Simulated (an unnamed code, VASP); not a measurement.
## SiC5: VASP beside the unnamed code

```xyz
6
Lattice="3.5961 0.0000 0.0000 -1.7981 3.1144 0.0000 0.0000 0.0000 8.1946" Properties=species:S:1:pos:R:3 pbc="T T T"
Si    0.0000    0.0000    4.0973
C     0.0000    2.0762    4.0973
C    -1.3931    2.4130    0.0000
C     2.7863    0.0000    0.0000
C     0.4049    0.7014    0.0000
C     1.7981    1.0381    4.0973
```

Change from the starting cell: species swapped into the MgAu5 type (P-62m, No. 189).

Alike in both runs: functional PBE; k mesh 12 × 12 × 6; occupations gaussian, width 0.1 eV; no spin polarisation.

The unnamed code relaxed the structure, and its values are those at the end. VASP's run is a single point on that final structure, the one shown.

```csv
,VASP,unnamed code
version,VASP 6.6.1,unnamed code
potentials or method,"VASP PAW PBE potentials, release 64 (Si, C_h)","scalar-relativistic, plane waves, PAW"
plane-wave cutoff (eV),1300,420
valence electrons in the cell,24,24
```

```tsv
	VASP	unnamed code	unnamed code less VASP
gap on the k mesh at the Fermi level (eV)	none	none	-
pressure (GPa)	0.0	0.0	+0.04
```

A gap of «none» marks a metal or a gap that the smearing closes.

Run times:

|  | VASP | unnamed code |
| --- | --- | --- |
| wall time | not given | 189 s |
| run on | 1 core | 1 thread |
| processor | Intel Xeon Platinum 8259CL (Skylake/Cascade Lake) | Intel Xeon at 2.7 GHz |
| launch command | `mpirun -np 1 vasp_std > vasp.out` | `dft run input.yaml --threads 1 --pin off --max-ram 2560MiB --backend cpu --events-out ev --progress --plain --runs-dir out` |

Each run was timed once on a host shared with other jobs, which can slow it. The unnamed code's time covers its whole relaxation, of 16 steps. The unnamed code was a development build. These times show the scale of the cost.
